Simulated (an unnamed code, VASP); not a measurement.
# Sr3CuOs in VASP and in the unnamed code

INCAR

```
SYSTEM = Sr3CuOs
ALGO     = Normal         ! electronic algorithm
EDIFF    = 1E-6           ! SCF threshold, eV
ENCUT    = 520            ! plane-wave cutoff, eV
GGA      = PE             ! functional
ISIF     = 2              ! what is computed and relaxed
ISMEAR   = 0              ! smearing method
ISPIN    = 2              ! spin polarisation
LASPH    = .TRUE.         ! aspherical terms in the spheres
LCHARG   = .FALSE.        ! write CHGCAR
LMAXMIX  = 4              ! l up to which the mixer works
LORBIT   = 11             ! projections on sites
LREAL    = .FALSE.        ! projectors in reciprocal space
LWAVE    = .FALSE.        ! write WAVECAR
MAGMOM   = 0 0 0 0 2.12   ! initial moments
NBANDS   = 36             ! bands
NELM     = 150            ! most SCF steps
PREC     = Accurate       ! precision mode
SIGMA    = 0.1            ! smearing width, eV
```

Contents of KPOINTS:

```
k-points
0
G
  8 8 8
  0 0 0
```

POSCAR

```
Sr3CuOs
1.0
    5.5998234088      0.0000000000      0.0000000000
    0.0000000000      5.5998234088      0.0000000000
    0.0000000000      0.0000000000      5.5998234088
Sr Cu Os
3 1 1
Direct
    0.5000000000      0.0000000000      0.0000000000
    0.0000000000      0.5000000000      0.0000000000
    0.0000000000      0.0000000000      0.5000000000
    0.0000000000      0.0000000000      0.0000000000
    0.5000000000      0.5000000000      0.5000000000
```

Input for the unnamed code:

```yaml
crystal:
  lattice:
    - [5.5998234088, 0.0, 0.0]
    - [0.0, 5.5998234088, 0.0]
    - [0.0, 0.0, 5.5998234088]
  atoms:
    - { symbol: Sr, position: [0.5, 0.0, 0.0] }
    - { symbol: Sr, position: [0.0, 0.5, 0.0] }
    - { symbol: Sr, position: [0.0, 0.0, 0.5] }
    - { symbol: Cu, position: [0.0, 0.0, 0.0] }
    - { symbol: Os, position: [0.5, 0.5, 0.5], spin: 2.12 }
basis:
  ecutwfc: 420
kpoints:
  mp_grid: { grid: [8, 8, 8] }
  band_path:
    path:
      - [[0.0, 0.0, 0.0], [0.0, 0.5, 0.0], [0.5, 0.5, 0.0], [0.0, 0.0, 0.0], [0.5, 0.5, 0.5], [0.0, 0.5, 0.0]]
      - [[0.5, 0.5, 0.5], [0.5, 0.5, 0.0]]
    npoints: 14
hamiltonian:
  xc: pbe
scf:
  occupations: { method: gaussian, width: 0.1 }
  n_extra_bands: 12
output:
  forces: true
  stress: true
  eigenvalues: true
  populations: true
  dos: { projected: true, de: 0.02, nscf_kmesh: { grid: [10, 10, 10] } }
  bader: true
  write_density: true
  write_potential: true
  elf: true
  volumetric_format: npy
magnetization:
  spin_polarized: true
checkpoint:
  read: start.run
  write: ck
  compress: false
  write_wavefunctions: false
  write_every: 100000
```

Alike in both runs: task single point; functional PBE; k mesh 8 × 8 × 8; occupations gaussian, width 0.1 eV; collinear spin.

|  | VASP | unnamed code |
| --- | --- | --- |
| version | VASP 6.6.1 | unnamed code |
| potentials or method | VASP PAW PBE potentials, release 64 (Sr_sv, Cu, Os) | scalar-relativistic, plane waves, PAW |
| plane-wave cutoff (eV) | 520 | 420 |
| valence electrons in the cell | 49 | 65 |

|  | VASP | unnamed code | unnamed code less VASP |
| --- | --- | --- | --- |
| gap on the k mesh at the Fermi level (eV) | none | none | - |
| pressure (GPa) | 0.1 | 0.0 | -0.06 |
| net moment per atom (μB) | 0.33 | 0.33 | +0.003 |
| size of the moment on the site where the two differ most (μB) | 1.79 | 1.93 | +0.142 |

Site moments also hang on the region over which each program counts them. A gap of «none» marks a metal or a gap that the smearing closes. With one functional, cell and mesh, what is left measures potentials, basis and numerics. VASP's potentials hold 49 valence electrons a cell and the unnamed code's 65, so a difference there can come from the potentials and not from the codes. The unnamed code's warnings: stability check not made.

Spin-orbit coupling is off throughout.

Run times:

- unnamed code: 216 s of wall time on 1 thread of an Arm Neoverse N1, started by `dft run input.yaml --threads 1 --pin off --max-ram 2048MiB --backend cpu --events-out ev --progress --plain --runs-dir out`.

Each run was timed once on a shared host, so it is rough. A time includes anything else that the run computed. The unnamed code was a development build.
